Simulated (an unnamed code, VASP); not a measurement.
## In5PtCl: VASP beside the unnamed code

```xyz
7
Lattice="4.6925 0.0000 0.0000 0.0000 4.6925 0.0000 0.0000 0.0000 8.8681" Properties=species:S:1:pos:R:3 pbc="T T T"
In    2.3462    0.0000    6.8621
In    0.0000    2.3462    6.8621
In    2.3462    0.0000    2.0060
In    0.0000    2.3462    2.0060
In    0.0000    0.0000    0.0000
Pt    2.3462    2.3462    0.0000
Cl    0.0000    0.0000    4.4341
```

Change from the starting cell: species swapped into the ZnPd5Se type (P4/mmm, No. 123).

Alike in both runs: functional PBE; k mesh 4 × 4 × 2; occupations gaussian, width 0.1 eV; no spin polarisation.

The unnamed code relaxed the structure, and its values are those at the end. VASP's run is a single point on that final structure, the one shown.

```csv
,VASP,unnamed code
version,VASP 6.6.1,unnamed code
potentials or method,"VASP PAW PBE potentials, release 64 (In_d, Pt, Cl)","scalar-relativistic, plane waves, PAW"
plane-wave cutoff (eV),520,420
valence electrons in the cell,82,90
```

VASP gave:

| Property | Result |
| --- | --- |
| gap on the k mesh at the Fermi level (eV) | none |
| pressure (GPa) | 0.0 |

Problem. Which values does the unnamed code return?

Solution. gap on the k mesh at the Fermi level (eV): none; pressure (GPa): 0.1.

A gap of «none» marks a metal or a gap that the smearing closes. VASP's potentials hold 82 valence electrons a cell and the unnamed code's 90, so a difference there can come from the potentials and not from the codes.

Spin-orbit coupling is off throughout.

How long it took:

- unnamed code: 53 s of wall time on 1 thread of an Intel Xeon Platinum 8488C (Sapphire Rapids), started by `dft run input.yaml --threads 1 --pin off --max-ram 2560MiB --backend cpu --events-out ev --progress --plain --runs-dir out`.

Each run was timed once on a host shared with other jobs, which can slow it. The unnamed code's time covers its whole relaxation, of 7 steps. The unnamed code was a development build. These times show the scale of the cost.
